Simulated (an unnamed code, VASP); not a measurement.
**BiTe in VASP and in the unnamed code**

```
CELL_PARAMETERS angstrom
2.38363 1.37619 3.42697
-2.38363 1.37619 3.42697
0.00000 -2.75237 3.42697
ATOMIC_POSITIONS crystal
Bi 0.50000 0.50000 0.50000
Te 0.00000 0.00000 0.00000
```

Alike in both runs: task single point; functional r2SCAN; k mesh 12 × 12 × 12; occupations fermi-dirac, width 0.1 eV; no spin polarisation.

|  | VASP | unnamed code |
| --- | --- | --- |
| version | VASP 6.6.1 | unnamed code |
| potentials or method | VASP PAW PBE potentials, release 64 (Bi_d, Te) | scalar-relativistic, plane waves, PAW |
| plane-wave cutoff (eV) | 520 | 500 |
| valence electrons in the cell | 21 | 31 |

The unnamed code gave:

```
gap on the k mesh at the Fermi level (eV)                     : none
pressure (GPa)                                                : -0.3
traceless stress, the component that is largest in VASP (GPa) : -0.15
```

Which values does VASP return?

gap on the k mesh at the Fermi level (eV): none; pressure (GPa): -0.3; traceless stress, the component that is largest in VASP (GPa): -0.14.

VASP's potentials were made for PBE, not for r2SCAN. A gap of «none» marks a metal or a gap that the smearing closes. The functional is the same, so the differences come from potentials, cutoffs and numerics. VASP's potentials hold 21 valence electrons a cell and the unnamed code's 31, so a difference there can come from the potentials and not from the codes.

Spin-orbit coupling is off throughout.

Time and hardware:

|  | VASP | unnamed code |
| --- | --- | --- |
| wall time | not given | 31 s |
| run on | 1 core | 1 thread |
| processor | Intel Xeon 6975P-C (Granite Rapids) | AMD EPYC 7R43 (Zen 3) |
| launch command | `mpirun -np 1 vasp_std > vasp.out` | `dft run input.yaml --threads 1 --pin off --max-ram 2560MiB --backend cpu --events-out ev --progress --plain --runs-dir out` |

Each time is that of a single run on a host shared with other jobs, which can slow it. A time includes anything else that the run computed. The unnamed code was a development build.
